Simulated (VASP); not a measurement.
Set up this calculation in VASP 6.6.1, as the native input.

* Task: single point
* Functional: PBEsol
* Potentials or basis: VASP PAW PBE potentials, release 64 (Zn, Se)
* Cutoff: 500 eV
* k mesh: 4 × 4 × 3
* Occupations: gaussian, width 0.01 eV
* Spin: no spin polarisation
* Dipole correction: no
* Further INCAR settings: ALGO = Normal; EDIFF = 1e-06; NBANDS = 26

The structure of ZnSe lies in POSCAR:

```
ZnSe
1.0
    4.1077020000      0.0000000000      0.0000000000
    0.0000000000      4.1077020000      0.0000000000
    0.0000000000      0.0000000000      6.0703500000
Zn Se
2 2
Direct
    0.0000000000      0.0000000000      0.0000000000
    0.5000000000      0.5000000000      0.0000000000
    0.0000000000      0.5000000000      0.2462800000
    0.5000000000      0.0000000000      0.7537200000
```

One way to write it, as run:

INCAR

```
PREC = Accurate ; ENCUT = 500
EDIFF = 1E-6 ; ISMEAR = 0
SIGMA = 0.01 ; LREAL = F
LASPH = T ; NELM = 120
ALGO = Normal ; ISIF = 2
LWAVE = F ; LCHARG = F
GGA = PS ; NBANDS = 26
GGA_COMPAT = F
```

KPOINTS

```
regular mesh
0
Gamma
  4 4 3
```

Potentials or basis: VASP PAW PBE potentials, release 64 (Zn, Se).

The run is started by

```console
$ cat potpaw_PBE.64/Zn/POTCAR potpaw_PBE.64/Se/POTCAR > POTCAR
$ mpirun -np 1 vasp_std > vasp.out
```

It gave:

* Pressure: -2.5 GPa
* Largest force: 0.360 eV/Å
* Band gap on the k mesh: 1.85 eV

Caveat: the PAW data sets were made with another functional, which shifts forces and pressure a little.

Run time: 24 s on 1 thread of AMD EPYC 7R13 Processor (Zen 3), with other jobs on the host, peak memory 0.17 GiB.
